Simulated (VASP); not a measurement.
MgSe, 2 atoms in the cell. Symmetry: I-4m2, No. 119, tetragonal system. Conventional cell: a = 4.205 Å, b = 4.205 Å, c = 6.185 Å, α = 90.00°, β = 90.00°, γ = 90.00°. Mg (site symmetry -4m2) has 4 Se at 2.61 Å within 3.4 Å. Within 3.4 Å of Se (site symmetry -4m2) lie 4 Mg at 2.61 Å.  This cell differs from its parent crystal: uniaxial z strain +4.0%.

* Program: VASP 6.6.1
* Task: single point
* Functional: r2SCAN
* Potentials or basis: VASP PAW PBE potentials, release 64 (Mg, Se)
* Cutoff: 660 eV
* k mesh: 8 × 8 × 8
* Occupations: gaussian, width 0.01 eV
* Spin: no spin polarisation
* Dipole correction: no
* Further INCAR settings: ALGO = Normal; EDIFF = 1e-06; NBANDS = 11

Potentials or basis: VASP PAW PBE potentials, release 64 (Mg, Se).

Launch:

```console
$ cat potpaw_PBE.64/Mg/POTCAR potpaw_PBE.64/Se/POTCAR > POTCAR
$ cp INCAR.step1 INCAR
$ mpirun -np 1 vasp_std > vasp.out
$ cp INCAR.step2 INCAR
$ mpirun -np 1 vasp_std > vasp.out
```

Hardware: 1 thread of Intel(R) Xeon(R) 6975P-C (Granite Rapids), on a shared host.

Question: Estimate the wall time of this run.

Answer: It took 98 s on 1 thread of Intel(R) Xeon(R) 6975P-C (Granite Rapids), on a shared host, peak memory 0.25 GiB. Counts: k points 59.
